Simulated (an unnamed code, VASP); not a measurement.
## Two plane-wave programs on NaWO3

File INCAR:

```
ALGO = Normal
EDIFF = 1E-6
ENCUT = 1340
GGA = PS
GGA_COMPAT = False
ISIF = 2
ISMEAR = 0
LASPH = True
LCHARG = False
LREAL = False
LWAVE = False
NBANDS = 28
NELM = 120
PREC = Accurate
SIGMA = 0.1
```

Contents of KPOINTS:

```
k-points
0
Gamma
  10 10 10
```

POSCAR

```
NaWO3
1.0
    3.9137391156      0.0000000000      0.0000000000
    0.0000000000      3.9137391156      0.0000000000
    0.0000000000      0.0000000000      3.9137391156
Na W O
1 1 3
Direct
    0.0000000000      0.0000000000      0.0000000000
    0.5000000000      0.5000000000      0.5000000000
    0.5000000000      0.5000000000      0.0000000000
    0.0000000000      0.5000000000      0.5000000000
    0.5000000000      0.0000000000      0.5000000000
```

Input for the unnamed code:

```yaml
crystal:
  lattice:
    - [3.9137391156, 0.0, 0.0]
    - [0.0, 3.9137391156, 0.0]
    - [0.0, 0.0, 3.9137391156]
  atoms:
    - { symbol: Na, position: [0.0, 0.0, 0.0] }
    - { symbol: W, position: [0.5, 0.5, 0.5] }
    - { symbol: O, position: [0.5, 0.5, 0.0] }
    - { symbol: O, position: [0.0, 0.5, 0.5] }
    - { symbol: O, position: [0.5, 0.0, 0.5] }
basis:
  ecutwfc: 420
kpoints:
  mp_grid: { grid: [10, 10, 10] }
hamiltonian:
  xc: pbesol
scf:
  occupations: { method: gaussian, width: 0.1 }
output:
  forces: true
  stress: true
  eigenvalues: true
```

Alike in both runs: task single point; functional PBEsol; k mesh 10 × 10 × 10; occupations gaussian, width 0.1 eV; no spin polarisation.

|  | VASP | unnamed code |
| --- | --- | --- |
| version | VASP 6.6.1 | unnamed code |
| potentials or method | VASP PAW PBE potentials, release 64 (Na_sv, W_sv, O_h) | scalar-relativistic, plane waves, PAW |
| plane-wave cutoff (eV) | 1340 | 420 |
| valence electrons in the cell | 41 | 41 |

The unnamed code gave:

| Quantity | Value |
| --- | --- |
| gap on the k mesh at the Fermi level (eV) | none |
| pressure (GPa) | -6.2 |

Q: Which values does VASP return?

A: gap on the k mesh at the Fermi level (eV): none; pressure (GPa): -5.1.

VASP's potentials were made for PBE, not for PBEsol. A gap of «none» marks a metal or a gap that the smearing closes.

Spin-orbit coupling is off throughout.

Run times:

|  | unnamed code | VASP |
| --- | --- | --- |
| wall time | 4.9 s | not given |
| run on | 1 thread | 1 core |
| processor | Arm Neoverse V2 | Intel Xeon 6975P-C (Granite Rapids) |
| launch command | `dft run input.yaml --threads 1 --pin off --max-ram 2560MiB --backend cpu --events-out ev --progress --plain --runs-dir out` | `mpirun -np 1 vasp_std > vasp.out` |

Each run was timed once on a host shared with other jobs, which can slow it. A run may also have computed things that aren't shown. The unnamed code was a development build.
